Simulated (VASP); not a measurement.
# GaMo (P3m1) in VASP: relaxation of cell and atoms with PBE

Aim: the relaxation of cell and atoms of GaMo with PBE.

Program: VASP 6.6.1. These are calculated values, not measurements. Logs are shortened: lines on timing, memory, paths and dates and some standing lists are left out, and cuts for length are marked.

## (1) The cell of the first run

It takes space group P3m1 (No. 156, trigonal). Conventional cell: a = 3.161 Å, b = 3.161 Å, c = 4.325 Å, α = 90.00°, β = 90.00°, γ = 120.00°. Ga (site symmetry 3m) has 6 Mo at 2.41 to 3.31 Å and 6 Ga at 3.16 Å within 3.4 Å. Within 3.4 Å of Mo (site symmetry 3m) lie 6 Ga at 2.41 to 3.31 Å and 6 Mo at 3.16 Å.

The cell was generated, and may not be a known phase.

## (2) Relaxation of cell and atoms, PBE

INCAR reads:

```
SYSTEM = GaMo
PREC = Accurate ; ENCUT = 600
EDIFF = 1E-6 ; ISMEAR = 0
SIGMA = 0.2 ; LREAL = .FALSE.
LASPH = .TRUE. ; NELM = 80
ALGO = Normal ; ISIF = 3
LWAVE = .FALSE. ; LCHARG = .FALSE.
GGA = PE ; IBRION = 2
NSW = 36 ; EDIFFG = -0.08
```

KPOINTS reads:

```
regular mesh
0
G
  7 7 5
  0 0 0
```

POSCAR reads:

```
GaMo
1.0
    3.1606250000      0.0000000000      0.0000000000
   -1.5803125000      2.7371815400      0.0000000000
    0.0000000000      0.0000000000      4.3247566900
Ga Mo
1 1
Direct
    0.3333333300      0.6666666700      0.3024295500
    0.0000000000      0.0000000000      0.9397809000
```

Potentials or basis: VASP PAW PBE potentials, release 64 (Ga_d, Mo_sv).

On the command line:

```
$ cat potpaw_PBE.64/Ga_d/POTCAR potpaw_PBE.64/Mo_sv/POTCAR > POTCAR
$ mpirun -np 1 vasp_std > vasp.out
```

OUTCAR:

```text
SYSTEM = GaMo
   PREC = Accurate
   ENCUT = 600
   EDIFF = 1E-6
   ISMEAR = 0
   LREAL = .FALSE.
   LASPH = .TRUE.
   NELM = 80
   ISIF = 3
   GGA = PE
   IBRION = 2
   NSW = 36
   EDIFFG = -0.08

 ion  position               nearest neighbor table
   1  0.333  0.667  0.302-   2 2.41   2 2.41   2 2.41
   2  0.000  0.000  0.940-   1 2.41   1 2.41   1 2.41

  LATTYP: Found a hexagonal cell.
 ALAT       =     3.1606250000
 C/A-ratio  =     1.3683232557

  Lattice vectors:

 A1 = (   3.1606250000,   0.0000000000,   0.0000000000)
 A2 = (  -1.5803125000,   2.7371815400,   0.0000000000)
 A3 = (   0.0000000000,   0.0000000000,   4.3247566900)

Analysis of symmetry for initial positions (statically):
=====================================================================
 Subroutine PRICEL returns:
 Original cell was already a primitive cell.

 Routine SETGRP: Setting up the symmetry group for a
 hexagonal supercell.

 Subroutine GETGRP returns: Found  6 space group operations
 (whereof  6 operations were pure point group operations)
 out of a pool of 24 trial point group operations.

The static configuration has the point symmetry C_3v.

Analysis of symmetry for dynamics (positions and initial velocities):
=====================================================================
 Subroutine PRICEL returns:
 Original cell was already a primitive cell.

 Routine SETGRP: Setting up the symmetry group for a
 hexagonal supercell.

 Subroutine GETGRP returns: Found  6 space group operations
 (whereof  6 operations were pure point group operations)
 out of a pool of 24 trial point group operations.

The dynamic configuration has the point symmetry C_3v.

 Subroutine INISYM returns: Found  6 space group operations
 (whereof  6 operations are pure point group operations),
 and found     1 'primitive' translations

----------------------------------------------------------------------------------------

                                     Primitive cell

  volume of cell :      37.4144

  direct lattice vectors                    reciprocal lattice vectors
     3.160625000  0.000000000  0.000000000     0.316393118  0.182669652  0.000000000
    -1.580312500  2.737181540  0.000000000     0.000000000  0.365339304  0.000000000
     0.000000000  0.000000000  4.324756690     0.000000000  0.000000000  0.231226881

  length of vectors
     3.160625000  3.160624998  4.324756690     0.365339304  0.365339304  0.231226881

  position of ions in fractional coordinates (direct lattice)
     0.333333330  0.666666670  0.302429550
     0.000000000  0.000000000  0.939780900

  ion indices of the primitive-cell ions
   primitive index   ion index
                 1           1
                 2           2

----------------------------------------------------------------------------------------

 KPOINTS: regular mesh

Automatic generation of k-mesh.
 Grid dimensions read from file:
 generate k-points for:    7    7    5

 Generating k-lattice:

  Cartesian coordinates                     Fractional coordinates (reciprocal lattice)
     0.045199017  0.026095665  0.000000000     0.142857143  0.000000000  0.000000000
     0.000000000  0.052191329  0.000000000     0.000000000  0.142857143  0.000000000
     0.000000000  0.000000000  0.046245376     0.000000000  0.000000000  0.200000000

  Length of vectors
     0.052191329  0.052191329  0.046245376

  Shift w.r.t. Gamma in fractional coordinates (k-lattice)
     0.000000000  0.000000000  0.000000000

 Subroutine IBZKPT returns following result:
 ===========================================

 Found     32 irreducible k-points:

 Following reciprocal coordinates:
            Coordinates               Weight
  0.000000  0.000000  0.000000      1.000000
  0.142857  0.000000  0.000000      6.000000
  0.285714  0.000000  0.000000      6.000000
  0.428571  0.000000  0.000000      6.000000
  0.142857  0.142857  0.000000      6.000000
  0.285714  0.142857  0.000000     12.000000
[... 16 lines left out ...]
  0.000000  0.142857  0.400000      6.000000
  0.285714  0.000000  0.400000      6.000000
 [... further k-points ...]
   k-points           NKPTS =     32   k-points in BZ     NKDIM =     32   number of bands    NBANDS=     17
   number of dos      NEDOS =    301   number of ions     NIONS =      2
   total plane-waves  NPLWV =  28224
   dimension x,y,z NGX =    28 NGY =   28 NGZ =   36
   dimension x,y,z NGXF=    56 NGYF=   56 NGZF=   72
   ions per type =               1   1
   NGX,Y,Z   is equivalent  to a cutoff of  14.73, 14.73, 13.84 a.u.
   NGXF,Y,Z  is equivalent  to a cutoff of  29.46, 29.46, 27.68 a.u.
 SYSTEM =  GaMo
   PREC   = accura    normal or accurate (medium, high low for compatibility)
   ISTART =      0    job   : 0-new  1-cont  2-samecut
   ICHARG =      2    charge: 1-file 2-atom 10-const
   ISPIN  =      1    spin polarized calculation?
   LNONCOLLINEAR =      F non collinear calculations
   LSORBIT =      F    spin-orbit coupling
   LASPH  =      T    aspherical Exc in radial PAW
   ENCUT  =  600.0 eV  44.10 Ry    6.64 a.u.   6.31  6.31  8.64*2*pi/ulx,y,z
   NELM   =     80;   NELMIN=  2; NELMDL= -5     # of ELM steps
   EDIFF  = 0.1E-05   stopping-criterion for ELM
   LREAL  =      F    real-space projection
   EDIFFG = -.8E-01   stopping-criterion for IOM
   NSW    =     36    number of steps for IOM
   IBRION =      2    ionic relax: 0-MD 1-quasi-New 2-CG
   NFREE  =      1    steps in history (QN), initial steepest desc. (CG)
   ISIF   =      3    stress and relaxation
   ISYM   =      2    0-nonsym 1-usesym 2-fastsym
   POTIM  = 0.5000    time-step for ionic-motion
   TEBEG  =    0.0;   TEEND  =   0.0 temperature during run
   PSTRESS=    0.0 pullay stress
   NELECT =      27.0000    total number of electrons
   NUPDOWN=      -1.0000    fix difference up-down
   EMIN   =  10.00;   EMAX   =-10.00  energy-range for DOS
   EFERMI =   0.00;   METHOD = LEGACY
   ISMEAR =     0;   SIGMA  =   0.20  broadening in eV -4-tet -1-fermi 0-gaus
   EFERMI_NEDOS =   21; number of points for ismear=-14 and -15
   IALGO  =     38    algorithm
   IMIX   =      4    mixing-type and parameters
     AMIX     =   0.40;   BMIX     =  1.00
     AMIX_MAG =   1.60;   BMIX_MAG =  1.00
  volume/ion in A,a.u.               =      18.71       126.24
  Fermi-wavevector in a.u.,A,eV,Ry     =   1.468419  2.774910 29.337622  2.156254
  Thomas-Fermi vector in A             =   2.583919
   LORBIT       =      0    0 simple, 1 ext, 2 COOP (PROOUT), +10 PAW based schemes
   GGA     = PE    functional components
   LHFCALC =     F    Hartree Fock is set to
   AEXX    =    0.0000 exact exchange contribution
   IVDW    =     0    specifies the selected vdW correction
   LEPSILON=     F    determine dielectric tensor
   LRPA    =     F    only Hartree local field effects (RPA)
 conjugate gradient relaxation of ions
 non-spin polarized calculation
 Gauss-broadening in eV      SIGMA  =   0.20
  energy-cutoff  :      600.00
  volume of cell :       37.41
 maximum number of plane-waves:      1265
 NGX is ok and might be reduce to    28

--------------------------------------- Ionic step        1  -------------------------------------------

 number of electron      27.0000000 magnetization

 Free energy of the ion-electron system (eV)
  ---------------------------------------------------
  ext. energy  EPLUGINS =         0.00000000
  ---------------------------------------------------
  free energy    TOTEN  =       -11.92370474 eV

  energy without entropy =      -11.87162494  energy(sigma->0) =      -11.89766484

------------------------ aborting loop because EDIFF is reached ----------------------------------------

  FORCE on cell =-STRESS in cart. coord.  units (eV):
  Direction    XX          YY          ZZ          XY          YZ          ZX
  --------------------------------------------------------------------------------------
  -------------------------------------------------------------------------------------
  Total       -0.5346689     -0.5346689      2.4710895      0.0000000      0.0000000      0.0000000
  in kB      -22.8958765    -22.8958765    105.8183081      0.0000000      0.0000000      0.0000000
  external PRESSURE =      20.0088517 kB  Pullay stress =       0.0000000 kB
[... 95 lines left out ...]
--------------------------------------- Ionic step        4  -------------------------------------------

 number of electron      27.0000000 magnetization

 E-fermi :  10.1966     XC(G=0): -12.9052

 val. band max:       10.1607548989   @ k =   0.0000   0.2857   0.4000
 cond. band min:      10.2394850383   @ k =   0.1429   0.0000   0.0000
 fundamental gap:      0.0787301395
 Fermi energy:        10.1965820963

 k-point     1 :       0.0000    0.0000    0.0000
  band No.  band energies     occupation
      1     -50.6691      2.00000
      2     -24.9250      2.00000
      3     -24.1504      2.00000
      4     -24.1504      2.00000
      5      -4.6507      2.00000
      6      -4.6132      2.00000
[... 457 lines left out ...]
      4     -24.2983      2.00000
      5      -4.7256      2.00000
      6      -4.5451      2.00000
[... 9 lines left out ...]
     16      12.0339      0.00000
     17      15.5994      0.00000

 [... further k-points ...]

------------------------ aborting loop because EDIFF is reached ----------------------------------------

  FORCE on cell =-STRESS in cart. coord.  units (eV):
  Direction    XX          YY          ZZ          XY          YZ          ZX
  --------------------------------------------------------------------------------------
  -------------------------------------------------------------------------------------
  Total        2.4128733      2.4128733      1.9447290     -0.0000000      0.0000000      0.0000000
  in kB      128.5096437    128.5096436    103.5762748     -0.0000000      0.0000000      0.0000000
  external PRESSURE =     120.1985207 kB  Pullay stress =       0.0000000 kB
[... 167 lines left out ...]
--------------------------------------- Ionic step        9  -------------------------------------------

 number of electron      27.0000001 magnetization

 Free energy of the ion-electron system (eV)
  ---------------------------------------------------
  ext. energy  EPLUGINS =         0.00000000
  ---------------------------------------------------
  free energy    TOTEN  =       -13.81412113 eV

  energy without entropy =      -13.78396549  energy(sigma->0) =      -13.79904331

 E-fermi :   9.6580     XC(G=0): -12.7022

 val. band max:        9.6430627415   @ k =   0.0000   0.2857   0.4000
 cond. band min:       9.6947854295   @ k =   0.1429   0.0000   0.0000
 fundamental gap:      0.0517226880
 Fermi energy:         9.6580159923

 k-point     1 :       0.0000    0.0000    0.0000
  band No.  band energies     occupation
      1     -51.2577      2.00000
      2     -25.4822      2.00000
      3     -24.8261      2.00000
      4     -24.8261      2.00000
      5      -5.0477      2.00000
      6      -5.0446      2.00000
[... 457 lines left out ...]
      4     -24.9463      2.00000
      5      -5.1345      2.00000
      6      -4.9684      2.00000
[... 9 lines left out ...]
     16      11.3390      0.00000
     17      14.8442      0.00000

 [... further k-points ...]

------------------------ aborting loop because EDIFF is reached ----------------------------------------

  FORCE on cell =-STRESS in cart. coord.  units (eV):
  Direction    XX          YY          ZZ          XY          YZ          ZX
  --------------------------------------------------------------------------------------
  -------------------------------------------------------------------------------------
  Total        0.0979112      0.0979112      0.1170399     -0.0000000      0.0000000      0.0000000
  in kB        5.0118708      5.0118708      5.9910314     -0.0000000      0.0000000      0.0000000
  external PRESSURE =       5.3382577 kB  Pullay stress =       0.0000000 kB
[... 17 lines left out ...]
  FREE ENERGIE OF THE ION-ELECTRON SYSTEM (eV)
  ---------------------------------------------------
  free  energy   TOTEN  =       -13.8141211279 eV

  energy  without entropy=      -13.7839654855  energy(sigma->0) =      -13.79904331

 reached required accuracy - stopping structural energy minimisation
```

Wall time 2 min (1 thread of Intel Xeon 8481C, shared host); peak memory 0.2 GiB.

What came out:

```
Free energy                           : -13.8141 eV
Relaxed volume                        : 15.65 Å³/atom
Relaxed cell                          : a = 2.883 Å, b = 2.883 Å, c = 4.349 Å, α = 90.00°, β = 90.00°, γ = 120.00°
Space group after relaxing (to 0.1 Å) : P-6m2 (No. 187)
Energy gained by relaxing             : 945.2 meV/atom
Ionic steps                           : 9
Pressure after relaxing               : 0.5 GPa
Largest force after relaxing          : 0.047 eV/Å
Band gap on the k mesh                : zero (an odd number of electrons rules out a gap without spin polarisation)
```

Forces in eV/Å, atoms in the order of the input:
```
Ga   0.000  0.000 -0.047
Mo   0.000  0.000  0.047
```

Stress tensor (GPa, compression positive):
```
0.50 0.00 0.00
0.00 0.50 0.00
0.00 0.00 0.60
```

The path:
| step | energy change (eV) | largest force (eV/Å) | pressure (GPa) | volume (Å³) |
| --- | --- | --- | --- | --- |
| 1 | 0.0000 | 4.9818 | 2.00 | 37.41 |
| 2 | -1.2310 | 0.5555 | -21.96 | 38.63 |
| 3 | -1.2365 | 0.4014 | -22.36 | 38.70 |
| 4 | -1.6312 | 2.3832 | 12.02 | 30.08 |
| 5 | -1.8182 | 0.9005 | -5.75 | 32.67 |
| 6 | -1.8868 | 0.1335 | -2.25 | 31.80 |
| 7 | -1.8896 | 0.0771 | -1.16 | 31.60 |
| 8 | -1.8895 | 0.0539 | -1.29 | 31.62 |
| 9 | -1.8904 | 0.0469 | 0.53 | 31.30 |

Final structure:
```
CELL_PARAMETERS angstrom
2.88276 0.00000 0.00000
-1.44138 2.49654 0.00000
0.00000 0.00000 4.34907
ATOMIC_POSITIONS crystal
Ga 0.33333 0.66667 0.37158
Mo 0.00000 0.00000 0.87063
```

Caveat: the volume moved by over 15 % at a fixed basis, so the end points are rough; the relaxation stopped at a loose force limit of 0.08 eV/Å, so its end isn't a converged minimum.

The gap in the log of VASP goes by the Fermi energy; the results here count the filled bands.